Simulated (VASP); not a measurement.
Set up this calculation in VASP 6.6.1, as the native input.

```
Task                   : single point
Functional             : PBE
Potentials or basis    : VASP PAW PBE potentials, release 64 (O, Zr_sv, C)
Cutoff                 : 520 eV
k mesh                 : 12 × 12 × 1
Occupations            : gaussian, width 0.04 eV
Spin                   : no spin polarisation
Dipole correction      : yes
Further INCAR settings : ALGO = Normal; EDIFF = 1e-06; NBANDS = 28; NELMDL = -8
```

The structure of Zr2CO2 lies in POSCAR:

```
Zr2CO2
1.0
    3.2489531459      0.0000000000      0.0000000000
   -1.6244765729      2.8136759601      0.0000000000
    0.0000000000      0.0000000000     22.8000000000
O Zr C
2 2 1
Direct
    0.0000000000      0.0000000000      0.4674418656
    0.3333333333      0.6666666667      0.6723236901
    0.3333333333      0.6666666667      0.5082353976
    0.0000000000      0.0000000000      0.6314202189
    0.6666666667      0.3333333333      0.5698143860
```

The input as run:

INCAR

```
SYSTEM = Zr2CO2
PREC = Accurate ; ENCUT = 520
EDIFF = 1E-6 ; ISMEAR = 0
SIGMA = 0.04 ; LREAL = .FALSE.
LASPH = .TRUE. ; NELM = 120
ALGO = Normal ; ISIF = 2
LWAVE = .FALSE. ; LCHARG = .TRUE.
LDIPOL = .TRUE. ; IDIPOL = 3
DIPOL = 0.5 0.5 0.570 ; GGA = PE
LELF = .TRUE. ; LVHAR = .TRUE.
LVACPOTAV = .TRUE. ; NBANDS = 28
GGA_COMPAT = .FALSE. ; NELMDL = -8
```

KPOINTS

```
regular mesh
0
G
  12 12 1
  0 0 0
```

Potentials or basis: VASP PAW PBE potentials, release 64 (O, Zr_sv, C).

Run with:

```console
$ cat potpaw_PBE.64/O/POTCAR potpaw_PBE.64/Zr_sv/POTCAR potpaw_PBE.64/C/POTCAR > POTCAR
$ mpirun -np 1 vasp_std > vasp.out
```

It gave:

```json
{
  "Largest force": "0.301 eV/Å",
  "Band gap on the k mesh": "0.85 eV (least direct gap 1.84 eV)"
}
```

Run time: 2.8 min on 1 thread of Intel Xeon 8481C, on a shared host, peak memory 0.37 GiB.
